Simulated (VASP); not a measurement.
Input of a VASP 6.6.1 run:

INCAR

```
ALGO = Normal
EDIFF = 1E-7
EDIFFG = -0.005
ENCUT = 500
GGA_COMPAT = False
IBRION = 2
ISIF = 3
ISMEAR = -1
LASPH = True
LCHARG = False
LMAXMIX = 6
LREAL = False
LWAVE = False
NELM = 200
NELMIN = 4
NSW = 60
PREC = Accurate
SIGMA = 0.05
```

The input KPOINTS:

```
k-points
0
Gamma
  11 11 11
```

POSCAR

```
La
1.0
    0.0000000000      3.4344253499      3.4344253499
    3.4344253499      0.0000000000      3.4344253499
    3.4344253499      3.4344253499      0.0000000000
La
2
Direct
   -0.1250000000     -0.1250000000     -0.1250000000
    0.1250000000      0.1250000000      0.1250000000
```

Potentials or basis: VASP PAW LDA potentials, release 64 (La).

Command:

```sh
$ cat potpaw_LDA.64/La/POTCAR > POTCAR
$ mpirun -np 1 vasp_std > vasp.out
```

Question: What does it give for the space group after relaxing (to 0.1 Å)?

Answer: Fd-3m (No. 227).

Question: Estimate the band gap on the k mesh.

Answer: Zero (bands 11 and 12 overlap by 0.26 eV).

Question: Predict the relaxed cell.

Answer: a = 4.604 Å, b = 4.604 Å, c = 4.604 Å, α = 60.00°, β = 60.00°, γ = 60.00°.

Question: What does it give for the relaxed volume?

Answer: 34.50 Å³/atom.

Step by step:
```
step  energy change (eV)  largest force (eV/Å)  pressure (GPa)  volume (Å³)
   1              0.0000                0.0000           -6.05        81.02
   2             -0.2088                0.0000            5.03        64.38
   3             -0.2760                0.0000           -0.02        69.01
```

Caveat: spin-orbit coupling is left out, which moves the levels of the heavy elements.

Cost: the LDA cell relaxation behind this (2 atoms in its input) took 3.2 min of wall time on one MPI rank of Intel Xeon 8481C. The host was shared with other jobs.
